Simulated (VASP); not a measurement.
# Ir (Fm-3m) in VASP: single point with r2SCAN

Aim: the single point of Ir with r2SCAN.

Everything below comes from runs of VASP 6.6.1. Logs are shortened: lines on timing, memory, paths and dates and some standing lists are left out, and cuts for length are marked.

## Step 1: The cell of the first run

The structure is cubic, space group Fm-3m (No. 225). The conventional cell has a = 3.685 Å, b = 3.685 Å, c = 3.685 Å, α = 90.00°, β = 90.00°, γ = 90.00°. Ir (site symmetry m-3m) has 12 Ir at 2.61 Å within 3.4 Å.

## Step 2: Single point, r2SCAN (12.51 Å³/atom)

POSCAR

```
Ir
1.0
    0.0000000000      1.8426360243      1.8426360243
    1.8426360243      0.0000000000      1.8426360243
    1.8426360243      1.8426360243      0.0000000000
Ir
1
Direct
    0.0000000000      0.0000000000      0.0000000000
```

INCAR.step1

```
SYSTEM = Ir
PREC = Accurate
ENCUT = 620
ISMEAR = -1
SIGMA = 0.1
LREAL = .FALSE.
LASPH = .TRUE.
NELM = 120
NBANDS = 14
GGA = PE
ALGO = Normal
EDIFF = 1E-5
LWAVE = .TRUE.
LCHARG = .FALSE.
GGA_COMPAT = .FALSE.
```

INCAR.step2

```
SYSTEM = Ir
PREC = Accurate
ENCUT = 620
EDIFF = 1E-6
ISMEAR = -1
SIGMA = 0.1
LREAL = .FALSE.
LASPH = .TRUE.
NELM = 120
ALGO = Normal
ISIF = 2
LWAVE = .FALSE.
LCHARG = .TRUE.
METAGGA = R2SCAN
LMIXTAU = .TRUE.
LELF = .TRUE.
LVHAR = .TRUE.
NBANDS = 14
ISTART = 1
GGA_COMPAT = .FALSE.
```

KPOINTS

```
Automatic mesh
0
G
  23 23 23
  0 0 0
```

Potentials or basis: VASP PAW PBE potentials, release 64 (Ir_sv_GW).

Started as:

```
> cat potpaw_PBE.64/Ir_sv_GW/POTCAR > POTCAR
> cp INCAR.step1 INCAR
> mpirun -np 1 vasp_std > vasp.out
> cp INCAR.step2 INCAR
> mpirun -np 1 vasp_std > vasp.out
```

OUTCAR:

```text
SYSTEM = Ir
   PREC = Accurate
   ENCUT = 620
   EDIFF = 1E-6
   ISMEAR = -1
   LREAL = .FALSE.
   LASPH = .TRUE.
   NELM = 120
   ISIF = 2
   METAGGA = R2SCAN
   ISTART = 1

 ion  position               nearest neighbor table
   1  0.000  0.000  0.000-

  LATTYP: Found a face centered cubic cell.
 ALAT       =     3.6852720486

  Lattice vectors:

 A1 = (   0.0000000000,   1.8426360243,   1.8426360243)
 A2 = (   1.8426360243,   0.0000000000,   1.8426360243)
 A3 = (   1.8426360243,   1.8426360243,   0.0000000000)

Analysis of symmetry for initial positions (statically):
=====================================================================
 Subroutine PRICEL returns:
 Original cell was already a primitive cell.

 Routine SETGRP: Setting up the symmetry group for a
 face centered cubic supercell.

 Subroutine GETGRP returns: Found 48 space group operations
 (whereof 48 operations were pure point group operations)
 out of a pool of 48 trial point group operations.

The static configuration has the point symmetry O_h .

Analysis of symmetry for dynamics (positions and initial velocities):
=====================================================================
 Subroutine PRICEL returns:
 Original cell was already a primitive cell.

 Routine SETGRP: Setting up the symmetry group for a
 face centered cubic supercell.

 Subroutine GETGRP returns: Found 48 space group operations
 (whereof 48 operations were pure point group operations)
 out of a pool of 48 trial point group operations.

The dynamic configuration has the point symmetry O_h .

 Subroutine INISYM returns: Found 48 space group operations
 (whereof 48 operations are pure point group operations),
 and found     1 'primitive' translations

----------------------------------------------------------------------------------------

                                     Primitive cell

  volume of cell :      12.5126

  direct lattice vectors                    reciprocal lattice vectors
     0.000000000  1.842636024  1.842636024    -0.271350388  0.271350388  0.271350388
     1.842636024  0.000000000  1.842636024     0.271350388 -0.271350388  0.271350388
     1.842636024  1.842636024  0.000000000     0.271350388  0.271350388 -0.271350388

  length of vectors
     2.605880856  2.605880856  2.605880856     0.469992659  0.469992659  0.469992659

  position of ions in fractional coordinates (direct lattice)
     0.000000000  0.000000000  0.000000000

[... 77 lines left out ...]
   EDIFFG = 0.1E-04   stopping-criterion for IOM
   NSW    =      0    number of steps for IOM
   IBRION =     -1    ionic relax: 0-MD 1-quasi-New 2-CG
   NFREE  =      0    steps in history (QN), initial steepest desc. (CG)
   ISIF   =      2    stress and relaxation
   ISYM   =      2    0-nonsym 1-usesym 2-fastsym
   POTIM  = 0.5000    time-step for ionic-motion
   TEBEG  =    0.0;   TEEND  =   0.0 temperature during run
   PSTRESS=    0.0 pullay stress
   NELECT =      17.0000    total number of electrons
   NUPDOWN=      -1.0000    fix difference up-down
   EMIN   =  10.00;   EMAX   =-10.00  energy-range for DOS
   EFERMI =   0.00;   METHOD = LEGACY
   ISMEAR =    -1;   SIGMA  =   0.10  broadening in eV -4-tet -1-fermi 0-gaus
   EFERMI_NEDOS =   21; number of points for ismear=-14 and -15
   IALGO  =     38    algorithm
   IMIX   =      4    mixing-type and parameters
     AMIX     =   0.40;   BMIX     =  1.00
     AMIX_MAG =   1.60;   BMIX_MAG =  1.00
  volume/ion in A,a.u.               =      12.51        84.44
  Fermi-wavevector in a.u.,A,eV,Ry     =   1.813183  3.426419 44.730945  3.287632
  Thomas-Fermi vector in A             =   2.871274
   LORBIT       =      0    0 simple, 1 ext, 2 COOP (PROOUT), +10 PAW based schemes
   METAGGA = R2SCAN    functional components
   LHFCALC =     F    Hartree Fock is set to
   AEXX    =    0.0000 exact exchange contribution
   IVDW    =     0    specifies the selected vdW correction
   LEPSILON=     F    determine dielectric tensor
   LRPA    =     F    only Hartree local field effects (RPA)
 non-spin polarized calculation
  energy-cutoff  :      620.00
  volume of cell :       12.51
 maximum number of plane-waves:       452
 NGX is ok and might be reduce to    24

 number of electron      17.0000000 magnetization

 Free energy of the ion-electron system (eV)
  ---------------------------------------------------
  ext. energy  EPLUGINS =         0.00000000
  ---------------------------------------------------
  free energy    TOTEN  =       -52.61929140 eV

  energy without entropy =      -52.59842362  energy(sigma->0) =      -52.60885751

 E-fermi :  15.1705     XC(G=0): -16.8286

 val. band max:       15.1342219017   @ k =  -0.3043   0.2609   0.0870
 cond. band min:      15.1716997966   @ k =  -0.3478   0.3043   0.0000
 fundamental gap:      0.0374778949
 Fermi energy:        15.1705388644

 k-point     1 :       0.0000    0.0000    0.0000
  band No.  band energies     occupation
      1     -80.2779      2.00000
      2     -35.8990      2.00000
      3     -35.8990      2.00000
      4     -35.8990      2.00000
      5       2.3242      2.00000
      6      10.3834      2.00000
      7      10.3834      2.00000
      8      10.3834      2.00000
      9      13.6846      2.00000
     10      13.6846      2.00000
     11      28.9899      0.00000
     12      35.5241      0.00000
     13      35.5241      0.00000
     14      35.5241      0.00000
[... 377 lines left out ...]
      1     -80.1470      2.00000
      2     -37.1863      2.00000
      3     -36.0945      2.00000
      4     -36.0801      2.00000
      5       5.4720      2.00000
      6      10.1022      2.00000
      7      10.2594      2.00000
      8      13.8168      2.00000
      9      16.3394      0.00002
     10      16.8830      0.00000
     11      24.2937      0.00000
     12      28.9785      0.00000
     13      35.9660      0.00000
     14      36.1377      0.00000

 [... further k-points ...]
[... 5 lines left out ...]
  --------------------------------------------------------------------------------------
  -------------------------------------------------------------------------------------
  Total        5.0581045      5.0581045      5.0581045     -0.0000000      0.0000000     -0.0000000
  in kB      647.6639370    647.6639370    647.6639370     -0.0000000      0.0000000     -0.0000000
  external PRESSURE =     647.6639370 kB  Pullay stress =       0.0000000 kB

 VOLUME and BASIS-vectors are now :
 -----------------------------------------------------------------------------
  energy-cutoff  :      620.00
  volume of cell :       12.51
      direct lattice vectors                 reciprocal lattice vectors
     0.000000000  1.842636024  1.842636024    -0.271350388  0.271350388  0.271350388
     1.842636024  0.000000000  1.842636024     0.271350388 -0.271350388  0.271350388
     1.842636024  1.842636024  0.000000000     0.271350388  0.271350388 -0.271350388

 POSITION                                       TOTAL-FORCE (eV/Angst)
 -----------------------------------------------------------------------------------
      0.00000      0.00000      0.00000         0.000000      0.000000      0.000000
 -----------------------------------------------------------------------------------
    total drift:                               -0.000000      0.000000     -0.000000

  FREE ENERGIE OF THE ION-ELECTRON SYSTEM (eV)
  ---------------------------------------------------
  free  energy   TOTEN  =       -52.6192914015 eV

  energy  without entropy=      -52.5984236157  energy(sigma->0) =      -52.60885751
```

OSZICAR.step1:

```text
N       E                     dE             d eps       ncg     rms          rms(c)
DAV:   1     0.132335649302E+03    0.13234E+03   -0.12767E+04 10422   0.147E+03
DAV:   2    -0.797017445824E+01   -0.14031E+03   -0.13481E+03 12790   0.439E+02
DAV:   3    -0.990685451520E+01   -0.19367E+01   -0.19325E+01 11206   0.487E+01
DAV:   4    -0.990973541448E+01   -0.28809E-02   -0.28808E-02 12184   0.232E+00
DAV:   5    -0.990974156030E+01   -0.61458E-05   -0.61472E-05 11198   0.102E-01    0.774E+01
DAV:   6    -0.913425443432E+01    0.77549E+00   -0.94993E-01 10744   0.110E+01    0.424E+01
DAV:   7    -0.905737698046E+01    0.76877E-01   -0.40967E-01 11638   0.686E+00    0.589E+00
DAV:   8    -0.904147416098E+01    0.15903E-01   -0.57401E-02 10300   0.308E+00    0.439E-01
DAV:   9    -0.904146734880E+01    0.68122E-05   -0.74237E-04 11638   0.325E-01    0.332E-01
DAV:  10    -0.904137994907E+01    0.87400E-04   -0.12747E-04 10930   0.169E-01    0.233E-01
DAV:  11    -0.904138103692E+01   -0.10878E-05   -0.51479E-06  5426   0.302E-02
   1 F= -.90413810E+01 E0= -.90303133E+01  d E =-.221354E-01
```

It took 5.7 min on 1 thread of Intel Xeon Platinum 8175M at 2.50GHz (Skylake/Cascade Lake), shared host; peak memory 0.22 GiB.

Results:

| Item | Value |
| --- | --- |
| Free energy | -52.6193 eV |
| Pressure | 64.8 GPa |
| Band gap on the k mesh | zero (an odd number of electrons rules out a gap without spin polarisation) |

Caveat: the cell stands under pressure; the PAW data sets were made with another functional, which shifts forces and pressure a little; spin-orbit coupling is left out, which moves the levels of the heavy elements.

The gap in the log of VASP goes by the Fermi energy; the results here count the filled bands.